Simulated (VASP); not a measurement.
**InAs: single point with PBE+D3(BJ)**

System: InAs, a slab with vacuum.

```
In As
1.0
     4.33536    0.00000    0.00000
    -2.16768    3.75453    0.00000
     0.00000    0.00000   18.83906
In As
2 2
Direct
  0.33333 0.66667 0.27440
  0.88889 0.11111 0.50688
  0.66667 0.33333 0.23887
  0.22222 0.77778 0.47134
```

This cell differs from its parent crystal: layers slid over each other.

* Program: VASP 6.6.1
* Task: single point
* Functional: PBE
* Dispersion: D3(BJ)
* Potentials or basis: VASP PAW PBE potentials, release 64 (In_d, As)
* Cutoff: 400 eV
* k mesh: 6 × 6 × 1
* Occupations: gaussian, width 0.05 eV
* Spin: no spin polarisation

| Property | Result |
| --- | --- |
| Largest force | 0.285 eV/Å |
| Band gap on the k mesh | 0.06 eV |
| Dispersion energy per atom | -0.184 eV |

Forces on the atoms (eV/Å):
```
In  -0.026  0.015  0.284
In  -0.031  0.018 -0.062
As  -0.025  0.014 -0.033
As   0.082 -0.048 -0.189
```

Levels at points of the mesh, in eV from the valence-band top:
| k point | band 14 | band 15 | band 16 | band 17 | band 18 | band 19 | band 20 | band 21 | band 22 | band 23 |
| --- | --- | --- | --- | --- | --- | --- | --- | --- | --- | --- |
| (0.00, 0.00, 0.00) | -2.15 | -0.91 | -0.91 | -0.01 | 0.00 | 0.06 | 0.85 | 2.25 | 3.98 | 4.08 |
| (0.50, 0.00, 0.00) | -5.03 | -2.15 | -1.52 | -1.23 | -0.53 | 0.76 | 1.74 | 1.98 | 2.91 | 4.89 |
| (0.50, 0.50, 0.00) | -5.02 | -2.15 | -1.62 | -1.24 | -0.36 | 0.80 | 1.65 | 1.95 | 2.81 | 4.91 |

Run time: 3.3 min on 1 thread of Intel(R) Xeon(R) Processor (Emerald Rapids), with other jobs on the host, peak memory 0.34 GiB.

Caveat: the cell differs from its parent crystal (layers slid over each other); semilocal functionals underestimate gaps, and a narrow one can read as zero; spin-orbit coupling is left out, which moves the levels of the heavy elements.
